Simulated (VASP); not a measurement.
Here is a VASP 6.6.1 calculation.

POSCAR

```
Ga
1.0
    1.5307174284     -4.2912871354      0.0000000000
    1.5307174284      4.2912871354      0.0000000000
    0.0000000000      0.0000000000      2.8444952488
Ga
2
Direct
    0.8670000000      0.1330000000      0.2500000000
    0.1330000000      0.8670000000      0.7500000000
```

File INCAR.step1:

```
SYSTEM = Ga
  PREC = Accurate
  ENCUT = 520
  ISMEAR = 0
  SIGMA = 0.15
  LREAL = .FALSE.
  LASPH = .TRUE.
  NELM = 60
  NBANDS = 20
  GGA = PE
  ALGO = Normal
  EDIFF = 1E-4
  LWAVE = .TRUE.
  LCHARG = .FALSE.
```

INCAR.step2

```
SYSTEM = Ga
  PREC = Accurate
  ENCUT = 520
  EDIFF = 1E-6
  ISMEAR = 0
  SIGMA = 0.15
  LREAL = .FALSE.
  LASPH = .TRUE.
  NELM = 60
  ALGO = Normal
  ISIF = 2
  LWAVE = .FALSE.
  LCHARG = .TRUE.
  METAGGA = R2SCAN
  LMIXTAU = .TRUE.
  LELF = .TRUE.
  LVHAR = .TRUE.
  NBANDS = 20
  ISTART = 1
```

File KPOINTS:

```
regular mesh
0
G
  20 20 16
  0 0 0
```

Potentials or basis: VASP PAW PBE potentials, release 64 (Ga_d).

Launch:

```bash
$ cat potpaw_PBE.64/Ga_d/POTCAR > POTCAR
$ cp INCAR.step1 INCAR
$ mpirun -np 1 vasp_std > vasp.out
$ cp INCAR.step2 INCAR
$ mpirun -np 1 vasp_std > vasp.out
```

**Question.** Predict the band gap on the k mesh.

**Answer.** Zero (bands 13 and 14 overlap by 8.72 eV).

**Question.** What does it give for the largest force?

**Answer.** 0.332 eV/Å.

**Question.** Predict the pressure.

**Answer.** -0.2 GPa.

Stress tensor (GPa, compression positive):
```
-3.85  0.00  0.00
 0.00  1.05  0.00
 0.00  0.00  2.18
```

Caveat: the stress differs along the axes, from -4 to 2 GPa; the PAW data sets were made with another functional, which shifts forces and pressure a little.

Time and hardware: the r2SCAN single point behind this (2 atoms in its input) needed 68 min (wall time) on one MPI rank of virtual AMD Turin. The host was shared, so the time is rough.
